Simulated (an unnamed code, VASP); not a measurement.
Two plane-wave programs on Mo

```xyz
1
Lattice="-1.5651 1.5651 1.5651 1.5651 -1.5651 1.5651 1.5651 1.5651 -1.5651" Properties=species:S:1:pos:R:3 pbc="T T T"
Mo    0.0000    0.0000    0.0000
```

Alike in both runs: functional PBE; dispersion D3(BJ); k mesh 18 × 18 × 18; occupations gaussian, width 0.1 eV; no spin polarisation.

The unnamed code relaxed the structure, and its values are those at the end. VASP's run is a single point on that final structure, the one shown.

|  | VASP | unnamed code |
| --- | --- | --- |
| version | VASP 6.6.1 | unnamed code |
| potentials or method | VASP PAW PBE potentials, release 64 (Mo_sv) | scalar-relativistic, plane waves, PAW |
| plane-wave cutoff (eV) | 500 | 420 |
| valence electrons in the cell | 14 | 14 |

```csv
,VASP,unnamed code,unnamed code less VASP
gap on the k mesh at the Fermi level (eV),none,none,-
pressure (GPa),0.6,0.0,-0.61
```

A gap of «none» marks a metal or a gap that the smearing closes.
